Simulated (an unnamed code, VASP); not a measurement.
# One calculation of Tl, two programs

Contents of INCAR:

```
SYSTEM = Tl
PREC     = Accurate       ! precision mode
ENCUT    = 520            ! plane-wave cutoff, eV
EDIFF    = 1E-7           ! SCF threshold, eV
ISMEAR   = -1             ! smearing method
SIGMA    = 0.01           ! smearing width, eV
LREAL    = .FALSE.        ! projectors in reciprocal space
LASPH    = .TRUE.         ! aspherical terms in the spheres
NELM     = 150            ! most SCF steps
ALGO     = Normal         ! electronic algorithm
ISIF     = 2              ! what is computed and relaxed
LWAVE    = .FALSE.        ! write WAVECAR
LCHARG   = .TRUE.         ! write CHGCAR
ISPIN    = 2              ! spin polarisation
MAGMOM   = 3              ! initial moments
LORBIT   = 11             ! projections on sites
GGA      = RE             ! functional
LELF     = .TRUE.         ! ELF
LVHAR    = .TRUE.       
NBANDS   = 16             ! bands
ISYM     = 0
```

KPOINTS

```
Automatic mesh
0
G
  1 1 1
  0 0 0
```

File POSCAR:

```
Tl
1.0
   14.0000000000      0.0000000000      0.0000000000
    0.0000000000     14.4000000000      0.0000000000
    0.0000000000      0.0000000000     14.8000000000
Tl
1
Direct
    0.5000000000      0.5000000000      0.5000000000
```

Input for the unnamed code:

```yaml
crystal:
  lattice:
    - [14.0, 0.0, 0.0]
    - [0.0, 14.4, 0.0]
    - [0.0, 0.0, 14.8]
  atoms:
    - { symbol: Tl, position: [0.5, 0.5, 0.5], spin: 3.0 }
  symmetry: { detect: false, time_reversal: true }
hamiltonian:
  xc: revpbe
  pseudopotentials:
    kind: paw
    paw:
      Tl: "pseudopotentials/Tl.paw"
basis:
  ecutwfc: 420
  fft_grid_basis: typed
kpoints:
  mp_grid: { grid: [1, 1, 1], shift: [0, 0, 0] }
magnetization:
  spin_polarized: true
scf:
  occupations: { method: fermi_dirac, width: 0.01 }
```

Alike in both runs: task single point; functional revPBE; k mesh 1 × 1 × 1; occupations fermi-dirac, width 0.01 eV; collinear spin.

|  | VASP | unnamed code |
| --- | --- | --- |
| version | VASP 6.6.1 | unnamed code |
| potentials or method | VASP PAW PBE potentials, release 64 (Tl_d), cutoff 520 eV | plane waves (420 eV) with PAW, scalar-relativistic |
| valence electrons in the cell | 13 | 13 |

```csv
,VASP,unnamed code,unnamed code less VASP
net moment per atom (μB),1.00,1.00,0.000
size of the moment on the site where the two differ most (μB),0.21,1.00,+0.784
```

VASP's potentials were made for PBE, not for revPBE. Site moments also hang on the region over which each program counts them. The unnamed code's warnings: negative dielectric reading, stability check not made.

Neither program's run includes spin-orbit coupling.

How long it took:

|  | unnamed code | VASP |
| --- | --- | --- |
| wall time | 85 s | not given |
| run on | 4 threads | 1 core |
| processor | Arm Neoverse V2 | Intel Xeon Platinum 8375C (Ice Lake) |
| launch command | `dft run input.yaml --threads 4 --pin off --max-ram 8192MiB --backend cpu --events-out ev --progress --plain --runs-dir out` | `mpirun -np 1 vasp_gam > vasp.out` |

Each time is that of a single run on a shared host, so it is rough. A time includes anything else that the run computed. The unnamed code was a development build.
